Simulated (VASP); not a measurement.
# InAs in VASP: notebook

InAs is run at these levels: PBEsol; tasks: single point.

Everything below comes from runs of VASP 6.6.1. Logs are shortened: lines on timing, memory, paths and dates and some standing lists are left out, and cuts for length are marked.

## Step 1: The cell of the first run

The typed cell holds 4 atoms: a = 4.304 Å, b = 4.304 Å, c = 6.082 Å, α = 90.00°, β = 90.00°, γ = 90.00°.

## Step 2: Single point, PBEsol

Input file INCAR:

```
  ALGO = Normal
  EDIFF = 1E-6
  ENCUT = 400
  GGA = PS
  GGA_COMPAT = F
  ISIF = 2
  ISMEAR = -1
  LASPH = T
  LCHARG = T
  LELF = T
  LREAL = F
  LVHAR = T
  LWAVE = F
  NBANDS = 26
  NELM = 120
  PREC = Accurate
  SIGMA = 0.05
```

Input file KPOINTS:

```
k-points
0
Gamma
  6 6 4
```

Input file POSCAR:

```
InAs
1.0
    3.0436690000      3.0436690000      0.0000000000
   -3.0436690000      3.0436690000      0.0000000000
    0.0000000000      0.0000000000      6.0821620110
In As
2 2
Direct
    0.0000000000      0.0000000000      0.0000000000
    0.5000000000      0.5000000000      0.5000000000
    0.5000000000      0.0000000000      0.2500000000
    0.0000000000      0.5000000000      0.7500000000
```

Potentials or basis: VASP PAW PBE potentials, release 64 (In_d, As).

Command:

```
> cat potpaw_PBE.64/In_d/POTCAR potpaw_PBE.64/As/POTCAR > POTCAR
> mpirun -np 1 vasp_std > vasp.out
```

OUTCAR:

```text
EDIFF = 1E-6
   ENCUT = 400
   GGA = PS
   ISIF = 2
   ISMEAR = -1
   LASPH = T
   LREAL = F
   NELM = 120
   PREC = Accurate

 ion  position               nearest neighbor table
   1  0.000  0.000  0.000-   3 2.64   4 2.64   4 2.64   3 2.64
   2  0.500  0.500  0.500-   3 2.64   4 2.64   3 2.64   4 2.64
   3  0.500  0.000  0.250-   1 2.64   2 2.64   2 2.64   1 2.64
   4  0.000  0.500  0.750-   1 2.64   2 2.64   1 2.64   2 2.64

  LATTYP: Found a simple tetragonal cell.
 ALAT       =     4.3043979792
 C/A-ratio  =     1.4130110739

  Lattice vectors:

 A1 = (   3.0436690000,   3.0436690000,   0.0000000000)
 A2 = (  -3.0436690000,   3.0436690000,   0.0000000000)
 A3 = (   0.0000000000,   0.0000000000,   6.0821620110)

Analysis of symmetry for initial positions (statically):
=====================================================================
 Subroutine PRICEL returns following result:

  LATTYP: Found a body centered tetragonal cell.
 ALAT       =     4.3043979792
 C/A-ratio  =     1.4130110739

  Lattice vectors:

 A1 = (   0.0000000000,  -3.0436690000,  -3.0410810055)
 A2 = (   0.0000000000,   3.0436690000,  -3.0410810055)
 A3 = (   3.0436690000,   0.0000000000,   3.0410810055)

   2 primitive cells build up your supercell.

 Routine SETGRP: Setting up the symmetry group for a
 simple tetragonal supercell.

 Subroutine GETGRP returns: Found  8 space group operations
 (whereof  8 operations were pure point group operations)
 out of a pool of 16 trial point group operations.

The static configuration has the point symmetry D_2d.

Analysis of symmetry for dynamics (positions and initial velocities):
=====================================================================
 Subroutine PRICEL returns following result:

  LATTYP: Found a body centered tetragonal cell.
 ALAT       =     4.3043979792
 C/A-ratio  =     1.4130110739

  Lattice vectors:

 A1 = (   0.0000000000,  -3.0436690000,  -3.0410810055)
 A2 = (   0.0000000000,   3.0436690000,  -3.0410810055)
 A3 = (   3.0436690000,   0.0000000000,   3.0410810055)

   2 primitive cells build up your supercell.

 Routine SETGRP: Setting up the symmetry group for a
 simple tetragonal supercell.

 Subroutine GETGRP returns: Found  8 space group operations
 (whereof  8 operations were pure point group operations)
 out of a pool of 16 trial point group operations.

The dynamic configuration has the point symmetry D_2d.

 Subroutine INISYM returns: Found  8 space group operations
 (whereof  8 operations are pure point group operations),
 and found     2 'primitive' translations

----------------------------------------------------------------------------------------

                                     Primitive cell

  volume of cell :      56.3447

  direct lattice vectors                    reciprocal lattice vectors
     0.000000000 -3.043669000 -3.041081006     0.164275419 -0.164275419 -0.164415219
     0.000000000  3.043669000 -3.041081006     0.164275419  0.164275419 -0.164415219
     3.043669000  0.000000000  3.041081006     0.328550838  0.000000000  0.000000000

  length of vectors
     4.302568380  4.302568380  4.302568380     0.284614109  0.284614109  0.328550838

  position of ions in fractional coordinates (direct lattice)
     0.000000000  0.000000000  0.000000000
     0.750000000  0.250000000  0.500000000

  ion indices of the primitive-cell ions
   primitive index   ion index
                 1           1
                 2           3

----------------------------------------------------------------------------------------

 KPOINTS: k-points

Automatic generation of k-mesh.
 Grid dimensions read from file:
 generate k-points for:    6    6    4

 Generating k-lattice:

  Cartesian coordinates                     Fractional coordinates (reciprocal lattice)
     0.027379236  0.027379236  0.000000000     0.166666667  0.000000000  0.000000000
    -0.027379236  0.027379236  0.000000000     0.000000000  0.166666667  0.000000000
     0.000000000  0.000000000  0.041103805     0.000000000  0.000000000  0.250000000

  Length of vectors
     0.038720088  0.038720088  0.041103805

  Shift w.r.t. Gamma in fractional coordinates (k-lattice)
     0.000000000  0.000000000  0.000000000

 Subroutine IBZKPT returns following result:
 ===========================================

 Found     30 irreducible k-points:

 Following reciprocal coordinates:
            Coordinates               Weight
  0.000000  0.000000  0.000000      1.000000
  0.166667  0.000000  0.000000      4.000000
  0.333333  0.000000  0.000000      4.000000
  0.500000  0.000000  0.000000      2.000000
  0.166667  0.166667  0.000000      4.000000
  0.333333  0.166667  0.000000      8.000000
[... 16 lines left out ...]
  0.333333  0.000000  0.500000      4.000000
  0.500000  0.000000  0.500000      2.000000
 [... further k-points ...]
   k-points           NKPTS =     30   k-points in BZ     NKDIM =     30   number of bands    NBANDS=     26
   number of dos      NEDOS =    301   number of ions     NIONS =      4
   total plane-waves  NPLWV =  31360
   dimension x,y,z NGX =    28 NGY =   28 NGZ =   40
   dimension x,y,z NGXF=    56 NGYF=   56 NGZF=   80
   ions per type =               2   2
   NGX,Y,Z   is equivalent  to a cutoff of  10.81, 10.81, 10.93 a.u.
   NGXF,Y,Z  is equivalent  to a cutoff of  21.63, 21.63, 21.87 a.u.
 SYSTEM =  unknown system
   PREC   = accura    normal or accurate (medium, high low for compatibility)
   ISTART =      0    job   : 0-new  1-cont  2-samecut
   ICHARG =      2    charge: 1-file 2-atom 10-const
   ISPIN  =      1    spin polarized calculation?
   LNONCOLLINEAR =      F non collinear calculations
   LSORBIT =      F    spin-orbit coupling
   LASPH  =      T    aspherical Exc in radial PAW
   ENCUT  =  400.0 eV  29.40 Ry    5.42 a.u.   7.02  7.02  9.92*2*pi/ulx,y,z
   NELM   =    120;   NELMIN=  2; NELMDL= -5     # of ELM steps
   EDIFF  = 0.1E-05   stopping-criterion for ELM
   LREAL  =      F    real-space projection
   EDIFFG = 0.1E-04   stopping-criterion for IOM
   NSW    =      0    number of steps for IOM
   IBRION =     -1    ionic relax: 0-MD 1-quasi-New 2-CG
   NFREE  =      0    steps in history (QN), initial steepest desc. (CG)
   ISIF   =      2    stress and relaxation
   ISYM   =      2    0-nonsym 1-usesym 2-fastsym
   POTIM  = 0.5000    time-step for ionic-motion
   TEBEG  =    0.0;   TEEND  =   0.0 temperature during run
   PSTRESS=    0.0 pullay stress
   NELECT =      36.0000    total number of electrons
   NUPDOWN=      -1.0000    fix difference up-down
   EMIN   =  10.00;   EMAX   =-10.00  energy-range for DOS
   EFERMI =   0.00;   METHOD = LEGACY
   ISMEAR =    -1;   SIGMA  =   0.05  broadening in eV -4-tet -1-fermi 0-gaus
   EFERMI_NEDOS =   21; number of points for ismear=-14 and -15
   IALGO  =     38    algorithm
   IMIX   =      4    mixing-type and parameters
     AMIX     =   0.40;   BMIX     =  1.00
     AMIX_MAG =   1.60;   BMIX_MAG =  1.00
  volume/ion in A,a.u.               =      28.17       190.12
  Fermi-wavevector in a.u.,A,eV,Ry     =   1.119132  2.114853 17.040710  1.252457
  Thomas-Fermi vector in A             =   2.255769
   LORBIT       =      0    0 simple, 1 ext, 2 COOP (PROOUT), +10 PAW based schemes
   GGA     = PS    functional components
   LHFCALC =     F    Hartree Fock is set to
   AEXX    =    0.0000 exact exchange contribution
   IVDW    =     0    specifies the selected vdW correction
   LEPSILON=     F    determine dielectric tensor
   LRPA    =     F    only Hartree local field effects (RPA)
 non-spin polarized calculation
  energy-cutoff  :      400.00
  volume of cell :      112.69
 maximum number of plane-waves:      2072
   NGX = 15   NGY = 15   NGZ = 19

 number of electron      36.0000023 magnetization

 Free energy of the ion-electron system (eV)
  ---------------------------------------------------
  ext. energy  EPLUGINS =         0.00000000
  ---------------------------------------------------
  free energy    TOTEN  =       -16.96790758 eV

  energy without entropy =      -16.96615480  energy(sigma->0) =      -16.96703119

 E-fermi :   4.2332     XC(G=0):  -9.2006

 val. band max:        4.1852830513   @ k =   0.0000   0.0000   0.0000
 cond. band min:       5.0164717410   @ k =   0.5000   0.0000   0.5000
 fundamental gap:      0.8311886897
 Fermi energy:         4.2331806282

 k-point     1 :       0.0000    0.0000    0.0000
  band No.  band energies     occupation
      1     -10.2861      2.00000
      2     -10.1114      2.00000
      3     -10.1114      2.00000
      4     -10.1105      2.00000
      5     -10.0341      2.00000
      6     -10.0341      2.00000
[... 18 lines left out ...]
     25      11.4416      0.00000
     26      13.1583      0.00000

 k-point     2 :       0.1667    0.0000    0.0000
  band No.  band energies     occupation
      1     -10.2763      2.00000
      2     -10.1351      2.00000
      3     -10.1061      2.00000
      4     -10.1017      2.00000
      5     -10.0465      2.00000
      6     -10.0390      2.00000
[... 18 lines left out ...]
     25      11.9014      0.00000
     26      12.2380      0.00000

 k-point     3 :       0.3333    0.0000    0.0000
  band No.  band energies     occupation
      1     -10.2547      2.00000
      2     -10.1843      2.00000
      3     -10.0914      2.00000
      4     -10.0856      2.00000
      5     -10.0644      2.00000
      6     -10.0527      2.00000
[... 572 lines left out ...]
 k-point    23 :       0.3333    0.0000    0.5000
  band No.  band energies     occupation
      1     -10.2207      2.00000
      2     -10.2207      2.00000
      3     -10.0822      2.00000
      4     -10.0822      2.00000
      5     -10.0794      2.00000
      6     -10.0794      2.00000
[... 18 lines left out ...]
     25      10.5021      0.00000
     26      10.5021      0.00000

 k-point    24 :       0.5000    0.0000    0.5000
  band No.  band energies     occupation
      1     -10.2296      2.00000
      2     -10.2296      2.00000
      3     -10.0814      2.00000
      4     -10.0814      2.00000
      5     -10.0810      2.00000
      6     -10.0810      2.00000
[... 18 lines left out ...]
     25      10.8753      0.00000
     26      10.8753      0.00000

 [... further k-points ...]

------------------------ aborting loop because EDIFF is reached ----------------------------------------

  FORCE on cell =-STRESS in cart. coord.  units (eV):
  Direction    XX          YY          ZZ          XY          YZ          ZX
  --------------------------------------------------------------------------------------
  -------------------------------------------------------------------------------------
  Total        0.1317147      0.1317147      0.0600216      0.0000000      0.0000000      0.0000000
  in kB        1.8726730      1.8726730      0.8533659      0.0000000      0.0000000      0.0000000
  external PRESSURE =       1.5329040 kB  Pullay stress =       0.0000000 kB

 VOLUME and BASIS-vectors are now :
 -----------------------------------------------------------------------------
  energy-cutoff  :      400.00
  volume of cell :      112.69
      direct lattice vectors                 reciprocal lattice vectors
     3.043669000  3.043669000  0.000000000     0.164275419  0.164275419  0.000000000
    -3.043669000  3.043669000  0.000000000    -0.164275419  0.164275419  0.000000000
     0.000000000  0.000000000  6.082162011     0.000000000  0.000000000  0.164415219

 POSITION                                       TOTAL-FORCE (eV/Angst)
 -----------------------------------------------------------------------------------
      0.00000      0.00000      0.00000         0.000000      0.000000     -0.000000
      0.00000      3.04367      3.04108        -0.000000     -0.000000      0.000000
      1.52183      1.52183      1.52054         0.000000     -0.000000     -0.000000
     -1.52183      1.52183      4.56162         0.000000     -0.000000     -0.000000
 -----------------------------------------------------------------------------------
    total drift:                               -0.000000      0.000000      0.000000

  FREE ENERGIE OF THE ION-ELECTRON SYSTEM (eV)
  ---------------------------------------------------
  free  energy   TOTEN  =       -16.9679075789 eV

  energy  without entropy=      -16.9661548022  energy(sigma->0) =      -16.96703119
```

Run time: 46 s. Hardware: 1 thread of Intel Xeon (Emerald Rapids), shared host; peak memory 0.2 GiB.

Results:

```yaml
Free_energy: -16.9679 eV
Pressure: 0.2 GPa
Band_gap_on_the_k_mesh: zero (filled and empty bands touch)
```

Levels at points of the mesh, in eV from the Fermi level:
```tsv
k point	band 14	band 15	band 16	band 17	band 18	band 19	band 20	band 21	band 22	band 23
(0.00, 0.00, 0.00)	-2.33	-2.33	-0.43	-0.05	-0.05	-0.05	1.42	1.92	3.80	3.80
(0.50, 0.00, 0.00)	-5.00	-2.84	-2.84	-1.08	-1.08	2.44	2.44	4.84	4.84	5.15
(0.50, 0.50, 0.00)	-5.85	-2.33	-2.33	-2.33	-2.33	1.42	1.42	1.93	1.93	8.90
(0.00, 0.00, 0.50)	-3.77	-1.45	-1.45	-1.45	-1.45	2.14	2.14	2.61	2.61	6.10
(0.50, 0.00, 0.50)	-5.77	-1.02	-1.02	-1.02	-1.02	0.78	0.78	4.56	4.56	4.56
(0.50, 0.50, 0.50)	-5.71	-2.96	-2.96	-2.88	-2.88	4.05	4.05	4.16	4.16	4.83
```

Caveat: semilocal functionals underestimate gaps, and a narrow one can read as zero; the PAW data sets were made with another functional, which shifts forces and pressure a little; spin-orbit coupling is left out, which moves the levels of the heavy elements.

## Step 3: Single point, PBEsol

Input file INCAR:

```
PREC = Accurate
ENCUT = 400
EDIFF = 1E-6
ISMEAR = -1
SIGMA = 0.05
LREAL = False
LASPH = True
NELM = 120
ALGO = Normal
ISIF = 2
LWAVE = False
LCHARG = False
GGA = PS
NBANDS = 26
GGA_COMPAT = False
```

Input file KPOINTS:

```
regular mesh
0
Gamma
  6 6 4
```

POSCAR, as its differences from that of step 2:

```diff
@@ -4,3 +4,3 @@
    -3.0436690000      3.0436690000      0.0000000000
-    0.0000000000      0.0000000000      6.0821620110
+    0.0000000000      0.0000000000      6.0873370000
 In As
```

Potentials or basis: VASP PAW PBE potentials, release 64 (In_d, As).

Command:

```
> cat potpaw_PBE.64/In_d/POTCAR potpaw_PBE.64/As/POTCAR > POTCAR
> mpirun -np 1 vasp_std > vasp.out
```

Wall time 44 s (1 thread of Intel Xeon 8481C, shared host); peak memory 0.2 GiB.

Results (log left out):

- Free energy: -16.9680 eV
- Pressure: 0.1 GPa
- Band gap on the k mesh: zero (filled and empty bands touch)

Levels at points of the mesh, in eV from the Fermi level:
| k point | band 16 | band 17 | band 18 | band 19 | band 20 | band 21 |
| --- | --- | --- | --- | --- | --- | --- |
| (0.00, 0.00, 0.00) | -0.43 | -0.05 | -0.05 | -0.05 | 1.42 | 1.93 |
| (0.50, 0.00, 0.00) | -2.84 | -1.07 | -1.07 | 2.44 | 2.44 | 4.84 |
| (0.50, 0.50, 0.00) | -2.33 | -2.33 | -2.33 | 1.42 | 1.42 | 1.93 |
| (0.00, 0.00, 0.50) | -1.45 | -1.45 | -1.45 | 2.14 | 2.14 | 2.61 |
| (0.50, 0.00, 0.50) | -1.02 | -1.02 | -1.02 | 0.78 | 0.78 | 4.56 |
| (0.50, 0.50, 0.50) | -2.96 | -2.87 | -2.87 | 4.05 | 4.05 | 4.15 |

Caveat: semilocal functionals underestimate gaps, and a narrow one can read as zero; the PAW data sets were made with another functional, which shifts forces and pressure a little; spin-orbit coupling is left out, which moves the levels of the heavy elements.

The gap in the log of VASP goes by the Fermi energy; the results here count the filled bands.